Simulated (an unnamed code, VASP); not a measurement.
# ZrO2 in VASP and in the unnamed code

INCAR

```
SYSTEM = ZrO2
PREC = Accurate
ENCUT = 600
EDIFF = 1E-7
ISMEAR = 0
SIGMA = 0.02
LREAL = .False.
LASPH = .True.
NELM = 120
ALGO = Normal
ISIF = 3
LWAVE = .False.
LCHARG = .False.
GGA = PE
IBRION = 2
NSW = 70
EDIFFG = -0.02
GGA_COMPAT = .False.
NELMIN = 4
```

File KPOINTS:

```
regular mesh
0
Gamma
  6 4 4
  0 0 0
```

POSCAR

```
ZrO2
1.0
    5.1816679553      0.0000000000     -0.0049108671
    0.0000000000      5.2548992590      0.0000000000
   -0.8835687774      0.0000000000      5.2846150670
Zr O
4 8
Direct
    0.7239329536      0.9572003417      0.7904996404
    0.7239329536      0.5427996583      0.2904996404
    0.2760670464      0.4572003417      0.7095003596
    0.2760670464      0.0427996583      0.2095003596
    0.0680793489      0.1673215123      0.8443649183
    0.0680793489      0.3326784877      0.3443649183
    0.5504534414      0.2575175230      0.0222410509
    0.4495465586      0.7575175230      0.4777589491
    0.5504534414      0.2424824770      0.5222410509
    0.4495465586      0.7424824770      0.9777589491
    0.9319206511      0.6673215123      0.6556350817
    0.9319206511      0.8326784877      0.1556350817
```

Input for the unnamed code:

```yaml
crystal:
  lattice:
    - [5.1816679553, 0.0, -0.0049108671]
    - [0.0, 5.254899259, 0.0]
    - [-0.8835687774, 0.0, 5.284615067]
  atoms:
    - { symbol: Zr, position: [0.7239329536, 0.9572003417, 0.7904996404] }
    - { symbol: Zr, position: [0.7239329536, 0.5427996583, 0.2904996404] }
    - { symbol: Zr, position: [0.2760670464, 0.4572003417, 0.7095003596] }
    - { symbol: Zr, position: [0.2760670464, 0.0427996583, 0.2095003596] }
    - { symbol: O, position: [0.0680793489, 0.1673215123, 0.8443649183] }
    - { symbol: O, position: [0.0680793489, 0.3326784877, 0.3443649183] }
    - { symbol: O, position: [0.5504534414, 0.257517523, 0.0222410509] }
    - { symbol: O, position: [0.4495465586, 0.757517523, 0.4777589491] }
    - { symbol: O, position: [0.5504534414, 0.242482477, 0.5222410509] }
    - { symbol: O, position: [0.4495465586, 0.742482477, 0.9777589491] }
    - { symbol: O, position: [0.9319206511, 0.6673215123, 0.6556350817] }
    - { symbol: O, position: [0.9319206511, 0.8326784877, 0.1556350817] }
basis:
  ecutwfc: 420
kpoints:
  mp_grid: { grid: [6, 4, 4] }
hamiltonian:
  xc: pbe
scf:
  occupations: { method: gaussian, width: 0.02 }
output:
  forces: true
  stress: true
  eigenvalues: true
relax:
  adjacent_minimum: "off"
  f_tol: 0.02
  max_steps: 50
  cell: { stress_tol: 0.1 }
```

Alike in both runs: task relaxation of cell and atoms; functional PBE; k mesh 6 × 4 × 4; occupations gaussian, width 0.02 eV; no spin polarisation.

|  | VASP | unnamed code |
| --- | --- | --- |
| version | VASP 6.6.1 | unnamed code |
| potentials or method | VASP PAW PBE potentials, release 64 (Zr_sv, O), cutoff 600 eV | scalar-relativistic, plane waves, PAW |
| valence electrons in the cell | 96 | 96 |

The unnamed code gave:

```
gap on the k mesh at the Fermi level, each at its own relaxed structure (eV) : 3.65
relaxed volume (Å³/atom)                                                     : 12.02
relaxed cell length with the largest relative difference (Å)                 : 5.377
```

Estimate VASP's values.

gap on the k mesh at the Fermi level, each at its own relaxed structure (eV): 3.60; relaxed volume (Å³/atom): 12.00; relaxed cell length with the largest relative difference (Å): 5.363.

Cost of the runs:

|  | VASP | unnamed code |
| --- | --- | --- |
| wall time | not given | 179 s |
| run on | 1 core | 1 thread |
| processor | Intel Xeon Platinum 8488C (Sapphire Rapids) | Arm Neoverse V1 |
| launch command | `mpirun -np 1 vasp_std > vasp.out` | `dft run input.yaml --threads 1 --pin off --max-ram 2560MiB --backend cpu --events-out ev --progress --plain --runs-dir out` |

Each time is that of a single run on a host shared with other jobs, which can slow it. The unnamed code's time covers its whole relaxation, of 7 steps. The unnamed code was a development build.
